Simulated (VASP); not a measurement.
# W3S in VASP: further runs

Runs on W3S. Level: PBE. Tasks: single point, relaxation of the atoms.

Program: VASP 6.6.1. These are calculated values, not measurements. Logs are shortened: lines on timing, memory, paths and dates and some standing lists are left out, and cuts for length are marked.

**1. The cell of the first run**

The cell holds a slab with vacuum, 4 atoms: a = 2.757 Å, b = 2.757 Å, c = 19.856 Å, α = 90.00°, β = 90.00°, γ = 109.47°.

**2. Single point, PBE**

INCAR reads:

```
PREC = Accurate
ENCUT = 520
EDIFF = 1E-6
ISMEAR = 0
SIGMA = 0.1
LREAL = False
LASPH = True
NELM = 80
ALGO = Normal
ISIF = 2
LWAVE = False
LCHARG = False
LDIPOL = True
IDIPOL = 3
DIPOL = 0.5 0.5 0.369
GGA = PE
NBANDS = 32
```

KPOINTS reads:

```
regular mesh
0
Gamma
  10 10 1
```

POSCAR reads:

```
W3S
1.0
    2.7571643582      0.0000000000      0.0000000000
   -0.9190547861      2.5994794860      0.0000000000
    0.0000000000      0.0000000000     19.8562161274
W S
3 1
Direct
    0.5000000000      0.5000000000      0.2014482505
    0.0000000000      0.0000000000      0.3111437109
    0.5000000000      0.5000000000      0.4208362799
    0.5000000000      0.5000000000      0.5412691800
```

Potentials or basis: VASP PAW PBE potentials, release 64 (W_sv, S).

The run is started by

```
cat potpaw_PBE.64/W_sv/POTCAR potpaw_PBE.64/S/POTCAR > POTCAR
mpirun -np 1 vasp_std > vasp.out
```

OUTCAR:

```text
PREC = Accurate
   ENCUT = 520
   EDIFF = 1E-6
   ISMEAR = 0
   LREAL = False
   LASPH = True
   NELM = 80
   ISIF = 2
   GGA = PE

 ion  position               nearest neighbor table
   1  0.500  0.500  0.201-   2 2.70   2 2.70   2 3.13   2 3.13
   2  0.000  0.000  0.311-   3 2.70   3 2.70   1 2.70   1 2.70   3 3.13   3 3.13   1 3.13   1 3.13

   3  0.500  0.500  0.421-   4 2.39   2 2.70   2 2.70   2 3.13   2 3.13
   4  0.500  0.500  0.541-   3 2.39

  LATTYP: Found a base centered orthorhombic cell.
 ALAT       =     3.1836991688
 B/A-ratio  =     1.4142135624
 C/A-ratio  =     6.2368380537

  Lattice vectors:

 A1 = (   2.7571643582,   0.0000000000,   0.0000000000)
 A2 = (  -0.9190547861,   2.5994794860,   0.0000000000)
 A3 = (   0.0000000000,   0.0000000000,  19.8562161274)

Analysis of symmetry for initial positions (statically):
=====================================================================
 Subroutine PRICEL returns:
 Original cell was already a primitive cell.

 Routine SETGRP: Setting up the symmetry group for a
 base centered orthorhombic supercell.

 Subroutine GETGRP returns: Found  4 space group operations
 (whereof  4 operations were pure point group operations)
 out of a pool of  8 trial point group operations.

The static configuration has the point symmetry C_2v.

Analysis of symmetry for dynamics (positions and initial velocities):
=====================================================================
 Subroutine PRICEL returns:
 Original cell was already a primitive cell.

 Routine SETGRP: Setting up the symmetry group for a
 base centered orthorhombic supercell.

 Subroutine GETGRP returns: Found  4 space group operations
 (whereof  4 operations were pure point group operations)
 out of a pool of  8 trial point group operations.

The dynamic configuration has the point symmetry C_2v.

 Subroutine INISYM returns: Found  4 space group operations
 (whereof  4 operations are pure point group operations),
 and found     1 'primitive' translations

----------------------------------------------------------------------------------------

                                     Primitive cell

  volume of cell :     142.3133

  direct lattice vectors                    reciprocal lattice vectors
     2.757164358  0.000000000  0.000000000     0.362691472  0.128230800  0.000000000
    -0.919054786  2.599479486  0.000000000     0.000000000  0.384692399  0.000000000
     0.000000000  0.000000000 19.856216127     0.000000000  0.000000000  0.050362063

  length of vectors
     2.757164358  2.757164358 19.856216127     0.384692399  0.384692399  0.050362063

  position of ions in fractional coordinates (direct lattice)
     0.500000000  0.500000000  0.201448251
     0.000000000  0.000000000  0.311143711
     0.500000000  0.500000000  0.420836280
     0.500000000  0.500000000  0.541269180

  ion indices of the primitive-cell ions
   primitive index   ion index
                 1           1
                 2           2
                 3           3
                 4           4

----------------------------------------------------------------------------------------

 KPOINTS: regular mesh

Automatic generation of k-mesh.
 Grid dimensions read from file:
 generate k-points for:   10   10    1

 Generating k-lattice:

  Cartesian coordinates                     Fractional coordinates (reciprocal lattice)
     0.036269147  0.012823080  0.000000000     0.100000000  0.000000000  0.000000000
     0.000000000  0.038469240  0.000000000     0.000000000  0.100000000  0.000000000
     0.000000000  0.000000000  0.050362063     0.000000000  0.000000000  1.000000000

  Length of vectors
     0.038469240  0.038469240  0.050362063

  Shift w.r.t. Gamma in fractional coordinates (k-lattice)
     0.000000000  0.000000000  0.000000000

 Subroutine IBZKPT returns following result:
 ===========================================

 Found     31 irreducible k-points:

 Following reciprocal coordinates:
            Coordinates               Weight
  0.000000  0.000000  0.000000      1.000000
  0.100000  0.000000  0.000000      4.000000
  0.200000  0.000000  0.000000      4.000000
  0.300000  0.000000  0.000000      4.000000
  0.400000 -0.000000  0.000000      4.000000
  0.500000 -0.000000  0.000000      2.000000
[... 16 lines left out ...]
  0.300000  0.300000  0.000000      2.000000
  0.400000  0.300000  0.000000      4.000000
 [... further k-points ...]
   k-points           NKPTS =     31   k-points in BZ     NKDIM =     31   number of bands    NBANDS=     32
   number of dos      NEDOS =    301   number of ions     NIONS =      4
   total plane-waves  NPLWV =  86400
   dimension x,y,z NGX =    24 NGY =   24 NGZ =  150
   dimension x,y,z NGXF=    48 NGYF=   48 NGZF=  300
   ions per type =               3   1
   NGX,Y,Z   is equivalent  to a cutoff of  14.47, 14.47, 12.56 a.u.
   NGXF,Y,Z  is equivalent  to a cutoff of  28.94, 28.94, 25.12 a.u.
 SYSTEM =  unknown system
   PREC   = accura    normal or accurate (medium, high low for compatibility)
   ISTART =      0    job   : 0-new  1-cont  2-samecut
   ICHARG =      2    charge: 1-file 2-atom 10-const
   ISPIN  =      1    spin polarized calculation?
   LNONCOLLINEAR =      F non collinear calculations
   LSORBIT =      F    spin-orbit coupling
   LASPH  =      T    aspherical Exc in radial PAW
   ENCUT  =  520.0 eV  38.22 Ry    6.18 a.u.   5.13  5.13 36.92*2*pi/ulx,y,z
   NELM   =     80;   NELMIN=  2; NELMDL= -5     # of ELM steps
   EDIFF  = 0.1E-05   stopping-criterion for ELM
   LREAL  =      F    real-space projection
   EDIFFG = 0.1E-04   stopping-criterion for IOM
   NSW    =      0    number of steps for IOM
   IBRION =     -1    ionic relax: 0-MD 1-quasi-New 2-CG
   NFREE  =      0    steps in history (QN), initial steepest desc. (CG)
   ISIF   =      2    stress and relaxation
   ISYM   =      2    0-nonsym 1-usesym 2-fastsym
   POTIM  = 0.5000    time-step for ionic-motion
   TEBEG  =    0.0;   TEEND  =   0.0 temperature during run
   PSTRESS=    0.0 pullay stress
   NELECT =      48.0000    total number of electrons
   NUPDOWN=      -1.0000    fix difference up-down
   EMIN   =  10.00;   EMAX   =-10.00  energy-range for DOS
   EFERMI =   0.00;   METHOD = LEGACY
   ISMEAR =     0;   SIGMA  =   0.10  broadening in eV -4-tet -1-fermi 0-gaus
   EFERMI_NEDOS =   21; number of points for ismear=-14 and -15
   IALGO  =     38    algorithm
   IMIX   =      4    mixing-type and parameters
     AMIX     =   0.40;   BMIX     =  1.00
     AMIX_MAG =   1.60;   BMIX_MAG =  1.00
  volume/ion in A,a.u.               =      35.58       240.09
  Fermi-wavevector in a.u.,A,eV,Ry     =   1.139568  2.153470 17.668718  1.298614
  Thomas-Fermi vector in A             =   2.276271
   LORBIT       =      0    0 simple, 1 ext, 2 COOP (PROOUT), +10 PAW based schemes
   GGA     = PE    functional components
   LHFCALC =     F    Hartree Fock is set to
   AEXX    =    0.0000 exact exchange contribution
   IVDW    =     0    specifies the selected vdW correction
   LEPSILON=     F    determine dielectric tensor
   LRPA    =     F    only Hartree local field effects (RPA)
 non-spin polarized calculation
 Gauss-broadening in eV      SIGMA  =   0.10
  energy-cutoff  :      520.00
  volume of cell :      142.31
 maximum number of plane-waves:      3862
 NGX is ok and might be reduce to    24
   NGX = 11   NGY = 11   NGZ = 73

 dipolmoment           0.000000      0.000000     -0.007296 electrons x Angstroem

 number of electron      47.9999999 magnetization

 dipolmoment           0.000000      0.000000      0.015134 electrons x Angstroem

 Free energy of the ion-electron system (eV)
  ---------------------------------------------------
  ext. energy  EPLUGINS =         0.00000000
  ---------------------------------------------------
  free energy    TOTEN  =       -40.48601897 eV

  energy without entropy =      -40.46884661  energy(sigma->0) =      -40.47743279

 E-fermi :   1.7977     XC(G=0):  -6.7260

 val. band max:        1.7600570920   @ k =  -0.4000   0.3000   0.0000
 cond. band min:       1.8247633563   @ k =  -0.2000   0.2000   0.0000
 fundamental gap:      0.0647062642
 Fermi energy:         1.7977150185

 k-point     1 :       0.0000    0.0000    0.0000
  band No.  band energies     occupation
      1     -72.2574      2.00000
      2     -72.1758      2.00000
      3     -72.1046      2.00000
      4     -37.0016      2.00000
      5     -36.5233      2.00000
      6     -36.2055      2.00000
[... 24 lines left out ...]
     31       4.3044      0.00000
     32       4.7247      0.00000

 k-point     2 :       0.1000    0.0000    0.0000
  band No.  band energies     occupation
      1     -72.2490      2.00000
      2     -72.1708      2.00000
      3     -72.1003      2.00000
      4     -36.9753      2.00000
      5     -36.5520      2.00000
      6     -36.2134      2.00000
[... 24 lines left out ...]
     31       4.4565      0.00000
     32       4.9222      0.00000

 k-point     3 :       0.2000    0.0000    0.0000
  band No.  band energies     occupation
      1     -72.2264      2.00000
      2     -72.1583      2.00000
      3     -72.0891      2.00000
      4     -36.9080      2.00000
      5     -36.6554      2.00000
      6     -36.2789      2.00000
[... 24 lines left out ...]
     31       4.7451      0.00000
     32       5.0245      0.00000

 k-point     4 :       0.3000    0.0000    0.0000
  band No.  band energies     occupation
      1     -72.1965      2.00000
      2     -72.1445      2.00000
      3     -72.0753      2.00000
      4     -36.8622      2.00000
      5     -36.8265      2.00000
      6     -36.4638      2.00000
[... 24 lines left out ...]
     31       4.9668      0.00000
     32       5.0926      0.00000

 k-point     5 :       0.4000   -0.0000    0.0000
  band No.  band energies     occupation
      1     -72.1685      2.00000
      2     -72.1370      2.00000
      3     -72.0642      2.00000
      4     -37.0156      2.00000
      5     -36.8936      2.00000
      6     -36.6615      2.00000
[... 584 lines left out ...]
     31       4.4220      0.00000
     32       5.2993      0.00000

 k-point    22 :      -0.2000    0.2000    0.0000
  band No.  band energies     occupation
      1     -72.2158      2.00000
      2     -72.1404      2.00000
      3     -72.0700      2.00000
      4     -36.8968      2.00000
      5     -36.5090      2.00000
      6     -36.3662      2.00000
[... 24 lines left out ...]
     31       4.3516      0.00000
     32       5.2258      0.00000

 k-point    23 :       0.3000    0.3000    0.0000
  band No.  band energies     occupation
      1     -72.1406      2.00000
      2     -72.1198      2.00000
      3     -72.0437      2.00000
      4     -36.8503      2.00000
      5     -36.7294      2.00000
      6     -36.6744      2.00000
[... 24 lines left out ...]
     31       5.4010      0.00000
     32       6.2715      0.00000

 k-point    24 :       0.4000    0.3000    0.0000
  band No.  band energies     occupation
      1     -72.1383      2.00000
      2     -72.1014      2.00000
      3     -72.0297      2.00000
      4     -36.9006      2.00000
      5     -36.7695      2.00000
      6     -36.7459      2.00000
[... 24 lines left out ...]
     31       6.2248      0.00000
     32       7.4975      0.00000

 [... further k-points ...]

------------------------ aborting loop because EDIFF is reached ----------------------------------------

 vacuum level on the upper side and lower side of the slab       (xc-potential included)        -0.028        -0.449

  FORCE on cell =-STRESS in cart. coord.  units (eV):
  Direction    XX          YY          ZZ          XY          YZ          ZX
  --------------------------------------------------------------------------------------
  -------------------------------------------------------------------------------------
  Total       -2.4883803     -1.9821445      1.3468563      0.7159255      0.0000000      0.0000000
  in kB      -28.0144307    -22.3151784     15.1630403      8.0599599      0.0000000      0.0000000
  external PRESSURE =     -11.7221896 kB  Pullay stress =       0.0000000 kB

 VOLUME and BASIS-vectors are now :
 -----------------------------------------------------------------------------
  energy-cutoff  :      520.00
  volume of cell :      142.31
      direct lattice vectors                 reciprocal lattice vectors
     2.757164358  0.000000000  0.000000000     0.362691472  0.128230800  0.000000000
    -0.919054786  2.599479486  0.000000000     0.000000000  0.384692399  0.000000000
     0.000000000  0.000000000 19.856216127     0.000000000  0.000000000  0.050362063

 POSITION                                       TOTAL-FORCE (eV/Angst)
 -----------------------------------------------------------------------------------
      0.91905      1.29974      4.00000        -0.000000      0.000000      0.094645
      0.00000      0.00000      6.17814         0.000000      0.000000     -0.827921
      0.91905      1.29974      8.35622         0.000000      0.000000      0.734460
      0.91905      1.29974     10.74756        -0.000000      0.000000     -0.001183
 -----------------------------------------------------------------------------------
    total drift:                               -0.000000     -0.000000     -0.000022

  FREE ENERGIE OF THE ION-ELECTRON SYSTEM (eV)
  ---------------------------------------------------
  free  energy   TOTEN  =       -40.4860189680 eV

  energy  without entropy=      -40.4688466127  energy(sigma->0) =      -40.47743279

 vacuum level on the upper side and lower side of the slab         6.997         6.540
```

Run time: 6.4 min. Hardware: 1 thread of Intel Xeon 8259CL, shared host; peak memory 0.35 GiB.

Results:

```yaml
Free_energy: -40.4860 eV
Largest_force: 0.828 eV/Å
Band_gap_on_the_k_mesh: zero (bands 24 and 25 overlap by 1.64 eV)
```

Forces in eV/Å, atoms in the order of the input:
```
W    0.000  0.000  0.095
W    0.000  0.000 -0.828
W    0.000  0.000  0.734
S    0.000  0.000 -0.001
```

Levels at points of the mesh, in eV from the Fermi level:
```tsv
k point	band 21	band 22	band 23	band 24	band 25	band 26	band 27	band 28
(0.00, 0.00, 0.00)	-1.23	-0.91	-0.62	0.36	1.18	1.80	1.81	1.98
(0.50, 0.00, 0.00)	-2.43	-0.87	0.13	0.98	1.43	1.83	2.23	2.74
(0.50, 0.50, 0.00)	-2.15	-1.80	0.21	0.49	1.28	2.00	2.27	3.62
```

Caveat: spin-orbit coupling is left out, which moves the levels of the heavy elements.

(Continued in part 2 of 2.)

The gap in the log of VASP goes by the Fermi energy; the results here count the filled bands.